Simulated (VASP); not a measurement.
# MgSe (P6_3mc) in VASP: further runs

The runs below take MgSe through single point, with PBE.

Program: VASP 6.6.1. These are calculated values, not measurements. Logs are shortened: lines on timing, memory, paths and dates and some standing lists are left out, and cuts for length are marked.

### 1 The cell of the first run

The structure is hexagonal, space group P6_3mc (No. 186). Conventional cell: a = 4.255 Å, b = 4.255 Å, c = 6.849 Å, α = 90.00°, β = 90.00°, γ = 120.00°. Mg (site symmetry 3m) has 4 Se at 2.59 to 2.60 Å within 3.4 Å. Se (site symmetry 3m) has 4 Mg at 2.59 to 2.60 Å within 3.4 Å.

### 2 Single point, PBE

File INCAR:

```
SYSTEM = MgSe
PREC = Accurate
ENCUT = 600
EDIFF = 1E-6
ISMEAR = 0
SIGMA = 0.15
LREAL = .False.
LASPH = .True.
NELM = 120
ALGO = Normal
ISIF = 2
LWAVE = .False.
LCHARG = .False.
GGA = PE
NBANDS = 16
GGA_COMPAT = .False.
```

File KPOINTS:

```
Automatic mesh
0
Gamma
  4 4 2
  0 0 0
```

File POSCAR:

```
MgSe
1.0
    4.2551992095      0.0000000000      0.0000000000
   -2.1275996047      3.6851106136      0.0000000000
    0.0000000000      0.0000000000      6.8487718372
Mg Se
2 2
Direct
    0.6666666667      0.3333333333      0.4985969308
    0.3333333333      0.6666666667     -0.0014030692
    0.6666666667      0.3333333333      0.8764030692
    0.3333333333      0.6666666667      0.3764030692
```

Potentials or basis: VASP PAW PBE potentials, release 64 (Mg, Se).

Launch:

```
cat potpaw_PBE.64/Mg/POTCAR potpaw_PBE.64/Se/POTCAR > POTCAR
mpirun -np 1 vasp_std > vasp.out
```

OUTCAR:

```text
SYSTEM = MgSe
   PREC = Accurate
   ENCUT = 600
   EDIFF = 1E-6
   ISMEAR = 0
   LREAL = .False.
   LASPH = .True.
   NELM = 120
   ISIF = 2
   GGA = PE

 ion  position               nearest neighbor table
   1  0.667  0.333  0.499-   3 2.59   4 2.60   4 2.60   4 2.60
   2  0.333  0.667  0.999-   4 2.59   3 2.60   3 2.60   3 2.60
   3  0.667  0.333  0.876-   1 2.59   2 2.60   2 2.60   2 2.60
   4  0.333  0.667  0.376-   2 2.59   1 2.60   1 2.60   1 2.60

  LATTYP: Found a hexagonal cell.
 ALAT       =     4.2551992095
 C/A-ratio  =     1.6095067469

  Lattice vectors:

 A1 = (   4.2551992095,   0.0000000000,   0.0000000000)
 A2 = (  -2.1275996047,   3.6851106136,   0.0000000000)
 A3 = (   0.0000000000,   0.0000000000,   6.8487718372)

Analysis of symmetry for initial positions (statically):
=====================================================================
 Subroutine PRICEL returns:
 Original cell was already a primitive cell.

 Routine SETGRP: Setting up the symmetry group for a
 hexagonal supercell.

 Subroutine GETGRP returns: Found 12 space group operations
 (whereof  6 operations were pure point group operations)
 out of a pool of 24 trial point group operations.

The static configuration has the point symmetry C_3v.
 The point group associated with its full space group is C_6v.

Analysis of symmetry for dynamics (positions and initial velocities):
=====================================================================
 Subroutine PRICEL returns:
 Original cell was already a primitive cell.

 Routine SETGRP: Setting up the symmetry group for a
 hexagonal supercell.

 Subroutine GETGRP returns: Found 12 space group operations
 (whereof  6 operations were pure point group operations)
 out of a pool of 24 trial point group operations.

The dynamic configuration has the point symmetry C_3v.
 The point group associated with its full space group is C_6v.

 Subroutine INISYM returns: Found 12 space group operations
 (whereof  6 operations are pure point group operations),
 and found     1 'primitive' translations

----------------------------------------------------------------------------------------

                                     Primitive cell

  volume of cell :     107.3948

  direct lattice vectors                    reciprocal lattice vectors
     4.255199209  0.000000000  0.000000000     0.235006624  0.135681138  0.000000000
    -2.127599605  3.685110614  0.000000000     0.000000000  0.271362275  0.000000000
     0.000000000  0.000000000  6.848771837     0.000000000  0.000000000  0.146011580

  length of vectors
     4.255199209  4.255199209  6.848771837     0.271362275  0.271362275  0.146011580

  position of ions in fractional coordinates (direct lattice)
     0.666666667  0.333333333  0.498596931
     0.333333333  0.666666667  0.998596931
     0.666666667  0.333333333  0.876403069
     0.333333333  0.666666667  0.376403069

  ion indices of the primitive-cell ions
   primitive index   ion index
                 1           1
                 2           2
                 3           3
                 4           4

----------------------------------------------------------------------------------------

 KPOINTS: Automatic mesh

Automatic generation of k-mesh.
 Grid dimensions read from file:
 generate k-points for:    4    4    2

 Generating k-lattice:

  Cartesian coordinates                     Fractional coordinates (reciprocal lattice)
     0.058751656  0.033920284  0.000000000     0.250000000  0.000000000  0.000000000
     0.000000000  0.067840569  0.000000000     0.000000000  0.250000000  0.000000000
     0.000000000  0.000000000  0.073005790     0.000000000  0.000000000  0.500000000

  Length of vectors
     0.067840569  0.067840569  0.073005790

  Shift w.r.t. Gamma in fractional coordinates (k-lattice)
     0.000000000  0.000000000  0.000000000

 Subroutine IBZKPT returns following result:
 ===========================================

 Found      8 irreducible k-points:

 Following reciprocal coordinates:
            Coordinates               Weight
  0.000000  0.000000  0.000000      1.000000
  0.250000  0.000000  0.000000      6.000000
  0.500000  0.000000  0.000000      3.000000
  0.250000  0.250000  0.000000      6.000000
  0.000000  0.000000  0.500000      1.000000
  0.250000  0.000000  0.500000      6.000000
  0.500000  0.000000  0.500000      3.000000
  0.250000  0.250000  0.500000      6.000000
   k-points           NKPTS =      8   k-points in BZ     NKDIM =      8   number of bands    NBANDS=     16
   number of dos      NEDOS =    301   number of ions     NIONS =      4
   total plane-waves  NPLWV =  72576
   dimension x,y,z NGX =    36 NGY =   36 NGZ =   56
   dimension x,y,z NGXF=    72 NGYF=   72 NGZF=  112
   ions per type =               2   2
   NGX,Y,Z   is equivalent  to a cutoff of  14.06, 14.06, 13.59 a.u.
   NGXF,Y,Z  is equivalent  to a cutoff of  28.13, 28.13, 27.19 a.u.
 SYSTEM =  MgSe
   PREC   = accura    normal or accurate (medium, high low for compatibility)
   ISTART =      0    job   : 0-new  1-cont  2-samecut
   ICHARG =      2    charge: 1-file 2-atom 10-const
   ISPIN  =      1    spin polarized calculation?
   LNONCOLLINEAR =      F non collinear calculations
   LSORBIT =      F    spin-orbit coupling
   LASPH  =      T    aspherical Exc in radial PAW
   ENCUT  =  600.0 eV  44.10 Ry    6.64 a.u.   8.50  8.50 13.68*2*pi/ulx,y,z
   NELM   =    120;   NELMIN=  2; NELMDL= -5     # of ELM steps
   EDIFF  = 0.1E-05   stopping-criterion for ELM
   LREAL  =      F    real-space projection
   EDIFFG = 0.1E-04   stopping-criterion for IOM
   NSW    =      0    number of steps for IOM
   IBRION =     -1    ionic relax: 0-MD 1-quasi-New 2-CG
   NFREE  =      0    steps in history (QN), initial steepest desc. (CG)
   ISIF   =      2    stress and relaxation
   ISYM   =      2    0-nonsym 1-usesym 2-fastsym
   POTIM  = 0.5000    time-step for ionic-motion
   TEBEG  =    0.0;   TEEND  =   0.0 temperature during run
   PSTRESS=    0.0 pullay stress
   NELECT =      16.0000    total number of electrons
   NUPDOWN=      -1.0000    fix difference up-down
   EMIN   =  10.00;   EMAX   =-10.00  energy-range for DOS
   EFERMI =   0.00;   METHOD = LEGACY
   ISMEAR =     0;   SIGMA  =   0.15  broadening in eV -4-tet -1-fermi 0-gaus
   EFERMI_NEDOS =   21; number of points for ismear=-14 and -15
   IALGO  =     38    algorithm
   IMIX   =      4    mixing-type and parameters
     AMIX     =   0.40;   BMIX     =  1.00
     AMIX_MAG =   1.60;   BMIX_MAG =  1.00
  volume/ion in A,a.u.               =      26.85       181.18
  Fermi-wavevector in a.u.,A,eV,Ry     =   0.867868  1.640033 10.247843  0.753195
  Thomas-Fermi vector in A             =   1.986464
   LORBIT       =      0    0 simple, 1 ext, 2 COOP (PROOUT), +10 PAW based schemes
   GGA     = PE    functional components
   LHFCALC =     F    Hartree Fock is set to
   AEXX    =    0.0000 exact exchange contribution
   IVDW    =     0    specifies the selected vdW correction
   LEPSILON=     F    determine dielectric tensor
   LRPA    =     F    only Hartree local field effects (RPA)
 non-spin polarized calculation
 Gauss-broadening in eV      SIGMA  =   0.15
  energy-cutoff  :      600.00
  volume of cell :      107.39
 maximum number of plane-waves:      3628
 NGX is ok and might be reduce to    36
   NGX = 17   NGY = 17   NGZ = 27

 number of electron      16.0000000 magnetization

 Free energy of the ion-electron system (eV)
  ---------------------------------------------------
  ext. energy  EPLUGINS =         0.00000000
  ---------------------------------------------------
  free energy    TOTEN  =       -15.03873676 eV

  energy without entropy =      -15.03873676  energy(sigma->0) =      -15.03873676

 E-fermi :   1.2701     XC(G=0):  -8.0906

 val. band max:        0.6139644735   @ k =   0.0000   0.0000   0.0000
 cond. band min:       3.1812455065   @ k =   0.0000   0.0000   0.0000
 fundamental gap:      2.5672810331
 Fermi energy:         1.2700657408

 k-point     1 :       0.0000    0.0000    0.0000
  band No.  band energies     occupation
      1     -10.9874      2.00000
      2     -10.4301      2.00000
      3      -2.5699      2.00000
      4       0.1188      2.00000
      5       0.1188      2.00000
      6       0.5546      2.00000
      7       0.5546      2.00000
      8       0.6140      2.00000
      9       3.1812      0.00000
     10       4.4577      0.00000
     11       7.3533      0.00000
     12       7.3533      0.00000
     13       7.9408      0.00000
     14       8.3693      0.00000
     15       8.3693      0.00000
     16       9.2936      0.00000

 k-point     2 :       0.2500    0.0000    0.0000
  band No.  band energies     occupation
      1     -10.7649      2.00000
      2     -10.3313      2.00000
      3      -2.1589      2.00000
      4      -1.2884      2.00000
      5      -0.9126      2.00000
      6      -0.2712      2.00000
      7       0.3348      2.00000
      8       0.3846      2.00000
      9       4.8415      0.00000
     10       5.3590      0.00000
     11       6.6687      0.00000
     12       7.2412      0.00000
     13       7.8287      0.00000
     14       7.9565      0.00000
     15       8.6059      0.00000
     16       9.1612      0.00000

 k-point     3 :       0.5000    0.0000    0.0000
  band No.  band energies     occupation
      1     -10.4662      2.00000
      2     -10.2803      2.00000
      3      -2.3560      2.00000
      4      -1.8525      2.00000
      5      -1.2671      2.00000
      6      -0.5701      2.00000
      7      -0.3196      2.00000
      8       0.1959      2.00000
      9       4.7720      0.00000
     10       5.2558      0.00000
     11       5.7310      0.00000
     12       7.4326      0.00000
     13       8.3491      0.00000
     14       8.6109      0.00000
     15       8.9259      0.00000
     16      10.5790      0.00000

 k-point     4 :       0.2500    0.2500    0.0000
  band No.  band energies     occupation
      1     -10.4746      2.00000
      2     -10.2741      2.00000
      3      -1.8627      2.00000
      4      -1.8626      2.00000
      5      -1.2460      2.00000
      6      -1.0855      2.00000
      7      -0.3731      2.00000
      8      -0.2258      2.00000
      9       5.3775      0.00000
     10       6.5245      0.00000
     11       6.7482      0.00000
     12       6.9984      0.00000
     13       7.4544      0.00000
     14       8.4509      0.00000
     15       8.5419      0.00000
     16       9.8675      0.00000

 k-point     5 :       0.0000    0.0000    0.5000
  band No.  band energies     occupation
      1     -10.7272      2.00000
      2     -10.7272      2.00000
      3      -1.3568      2.00000
      4      -1.3568      2.00000
      5       0.3280      2.00000
      6       0.3280      2.00000
      7       0.3280      2.00000
      8       0.3280      2.00000
      9       4.6953      0.00000
     10       4.6953      0.00000
     11       7.5198      0.00000
     12       7.5198      0.00000
     13       7.5479      0.00000
     14       7.5479      0.00000
     15       7.5479      0.00000
     16       7.5479      0.00000

 k-point     6 :       0.2500    0.0000    0.5000
  band No.  band energies     occupation
      1     -10.5578      2.00000
      2     -10.5578      2.00000
      3      -1.7545      2.00000
      4      -1.7545      2.00000
      5      -0.2883      2.00000
      6      -0.2883      2.00000
      7       0.0299      2.00000
      8       0.0299      2.00000
      9       5.3156      0.00000
     10       5.3156      0.00000
     11       6.6317      0.00000
     12       6.6317      0.00000
     13       8.0350      0.00000
     14       8.0350      0.00000
     15       8.6186      0.00000
     16       8.6186      0.00000

 k-point     7 :       0.5000    0.0000    0.5000
  band No.  band energies     occupation
      1     -10.3719      2.00000
      2     -10.3719      2.00000
      3      -2.4530      2.00000
      4      -2.4530      2.00000
      5      -0.2252      2.00000
      6      -0.2252      2.00000
      7      -0.2053      2.00000
      8      -0.2053      2.00000
      9       4.6480      0.00000
     10       4.6480      0.00000
     11       6.1713      0.00000
     12       6.1713      0.00000
     13       9.0890      0.00000
     14       9.0890      0.00000
     15       9.3735      0.00000
     16       9.3735      0.00000

 k-point     8 :       0.2500    0.2500    0.5000
  band No.  band energies     occupation
      1     -10.3734      2.00000
      2     -10.3734      2.00000
      3      -2.1957      2.00000
      4      -2.1957      2.00000
      5      -0.9169      2.00000
      6      -0.9169      2.00000
      7      -0.0107      2.00000
      8      -0.0107      2.00000
      9       5.4601      0.00000
     10       5.4601      0.00000
     11       6.8753      0.00000
     12       6.8753      0.00000
     13       7.8186      0.00000
     14       7.8186      0.00000
     15       8.6690      0.00000
     16       8.6690      0.00000

------------------------ aborting loop because EDIFF is reached ----------------------------------------

  FORCE on cell =-STRESS in cart. coord.  units (eV):
  Direction    XX          YY          ZZ          XY          YZ          ZX
  --------------------------------------------------------------------------------------
  -------------------------------------------------------------------------------------
  Total        0.0504757      0.0504757      0.1884830      0.0000000     -0.0000000      0.0000000
  in kB        0.7530264      0.7530264      2.8118980      0.0000000     -0.0000000      0.0000000
  external PRESSURE =       1.4393169 kB  Pullay stress =       0.0000000 kB

 VOLUME and BASIS-vectors are now :
 -----------------------------------------------------------------------------
  energy-cutoff  :      600.00
  volume of cell :      107.39
      direct lattice vectors                 reciprocal lattice vectors
     4.255199209  0.000000000  0.000000000     0.235006624  0.135681138  0.000000000
    -2.127599605  3.685110614  0.000000000     0.000000000  0.271362275  0.000000000
     0.000000000  0.000000000  6.848771837     0.000000000  0.000000000  0.146011580

 POSITION                                       TOTAL-FORCE (eV/Angst)
 -----------------------------------------------------------------------------------
      2.12760      1.22837      3.41478        -0.000000     -0.000000     -0.046833
     -0.00000      2.45674      6.83916         0.000000     -0.000000     -0.046833
      2.12760      1.22837      6.00228        -0.000000      0.000000      0.046833
     -0.00000      2.45674      2.57790         0.000000     -0.000000      0.046833
 -----------------------------------------------------------------------------------
    total drift:                               -0.000000      0.000000     -0.000342

  FREE ENERGIE OF THE ION-ELECTRON SYSTEM (eV)
  ---------------------------------------------------
  free  energy   TOTEN  =       -15.0387367598 eV

  energy  without entropy=      -15.0387367598  energy(sigma->0) =      -15.03873676
```

It took 23 s on 1 thread of Intel Xeon 6975P-C (Granite Rapids), shared host; peak memory 0.24 GiB.

What came out:

```
Free energy            : -15.0387 eV
Pressure               : 0.1 GPa
Largest force          : 0.047 eV/Å
Band gap on the k mesh : 2.57 eV, direct
```

Forces on the atoms (eV/Å):
```
Mg   0.000  0.000 -0.047
Mg   0.000  0.000 -0.047
Se   0.000  0.000  0.047
Se   0.000  0.000  0.047
```

Caveat: the k points lie up to 0.46 Å⁻¹ apart.

(Part 1 of 2 ends here.)
